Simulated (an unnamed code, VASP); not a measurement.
## Zr4HSe8 in VASP and in the unnamed code

```
CELL_PARAMETERS angstrom
7.47278 0.00000 0.00000
-3.73639 6.47162 0.00000
0.00000 0.00000 5.85147
ATOMIC_POSITIONS crystal
Zr 0.00000 0.00000 0.00000
Zr 0.00000 0.50000 0.00000
Zr 0.50000 0.00000 0.00000
Zr 0.50000 0.50000 0.00000
Se 0.16754 0.33507 0.27487
Se 0.16754 0.83246 0.27487
Se 0.66667 0.33333 0.27234
Se 0.66493 0.83246 0.27487
Se 0.33507 0.16754 0.72513
Se 0.33333 0.66667 0.72766
Se 0.83246 0.16754 0.72513
Se 0.83246 0.66493 0.72513
H 0.00000 0.00000 0.50000
```

Alike in both runs: functional PBE; dispersion D3(BJ); k mesh 3 × 3 × 4; occupations gaussian, width 0.1 eV; no spin polarisation.

The unnamed code relaxed the structure, and its values are those at the end. VASP's run is a single point on that final structure, the one shown.

```csv
,VASP,unnamed code
version,VASP 6.6.1,unnamed code
potentials or method,"VASP PAW PBE potentials, release 64 (Zr_sv, Se, H)","scalar-relativistic, plane waves, PAW"
plane-wave cutoff (eV),520,420
valence electrons in the cell,97,177
```

```csv
,VASP,unnamed code,unnamed code less VASP
gap on the k mesh at the Fermi level (eV),none,none,-
pressure (GPa),0.0,-0.1,-0.11
rms of the force components (eV/Å),0.004,0.005,+0.0009
```

A gap of «none» marks a metal or a gap that the smearing closes. VASP's potentials hold 97 valence electrons a cell and the unnamed code's 177, so a difference there can come from the potentials and not from the codes.

Cost of the runs:

|  | VASP | unnamed code |
| --- | --- | --- |
| wall time | not given | 58 s |
| run on | 1 core | 2 threads |
| processor | Intel Xeon Platinum 8259CL (Skylake/Cascade Lake) | Arm Neoverse V2 |
| launch command | `mpirun -np 1 vasp_std > vasp.out` | `dft run input.yaml --threads 2 --pin off --max-ram 5120MiB --backend cpu --events-out ev --progress --plain --runs-dir out` |

Each run was timed once on a shared host, so it is rough. The unnamed code's time covers its whole relaxation, of 6 steps. The unnamed code was a development build. These times show the scale of the cost.
